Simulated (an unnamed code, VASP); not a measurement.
## Sc3Al: VASP beside the unnamed code

INCAR

```
SYSTEM = Sc3Al
PREC = Accurate ; ENCUT = 520
EDIFF = 1E-6 ; ISMEAR = 0
SIGMA = 0.1 ; LREAL = .FALSE.
LASPH = .TRUE. ; NELM = 60
ALGO = Fast ; ISIF = 2
LWAVE = .FALSE. ; LCHARG = .FALSE.
GGA = PE ; NBANDS = 26
```

KPOINTS

```
regular mesh
0
G
  6 6 4
  0 0 0
```

The input POSCAR:

```
Sc3Al
1.0
    3.5431641500      0.0000000000      0.0000000000
    0.0000000000      3.5431641500      0.0000000000
    0.0000000000      0.0000000000      6.8083845100
Sc Al
3 1
Direct
    0.5000000000      0.5000000000      0.7176023100
    0.5000000000      0.5000000000      0.2823976900
    0.0000000000      0.0000000000      0.0000000000
    0.0000000000      0.0000000000      0.5000000000
```

Input for the unnamed code:

```yaml
crystal:
  lattice:
    - [3.54316415, 0.0, 0.0]
    - [0.0, 3.54316415, 0.0]
    - [0.0, 0.0, 6.80838451]
  atoms:
    - { symbol: Sc, position: [0.5, 0.5, 0.71760231] }
    - { symbol: Sc, position: [0.5, 0.5, 0.28239769] }
    - { symbol: Sc, position: [0.0, 0.0, 0.0] }
    - { symbol: Al, position: [0.0, 0.0, 0.5] }
basis:
  ecutwfc: 420
kpoints:
  mp_grid: { grid: [6, 6, 4] }
hamiltonian:
  xc: pbe
scf:
  occupations: { method: gaussian, width: 0.1 }
  lower_state_search: "off"
output:
  forces: true
  stress: true
  eigenvalues: true
```

Alike in both runs: task single point; functional PBE; k mesh 6 × 6 × 4; occupations gaussian, width 0.1 eV; no spin polarisation.

|  | VASP | unnamed code |
| --- | --- | --- |
| version | VASP 6.6.1 | unnamed code |
| potentials or method | VASP PAW PBE potentials, release 64 (Sc_sv, Al), cutoff 520 eV | scalar-relativistic, plane waves, PAW |
| valence electrons in the cell | 36 | 36 |

The unnamed code gave:

| Item | Value |
| --- | --- |
| gap on the k mesh at the Fermi level (eV) | none |
| pressure (GPa) | 2.9 |
| traceless stress, the component that is largest in VASP (GPa) | 2.76 |
| rms of the force components (eV/Å) | 0.214 |

**Question.** Which values does VASP return?

**Answer.** gap on the k mesh at the Fermi level (eV): none; pressure (GPa): 3.0; traceless stress, the component that is largest in VASP (GPa): 2.78; rms of the force components (eV/Å): 0.216.

Atom by atom the forces differ by 0.002 eV/Å (rms over components). A gap of «none» marks a metal or a gap that the smearing closes.

How long it took:

- unnamed code: 3 s of wall time on 1 thread of an Intel Xeon Platinum 8259CL (Skylake/Cascade Lake), started by `dft run input.yaml --threads 1 --pin off --max-ram 2560MiB --backend cpu --events-out ev --progress --plain --runs-dir out`.

Each time is that of a single run on a shared host, so it is rough. A time includes anything else that the run computed. The unnamed code was a development build. These times show the scale of the cost.
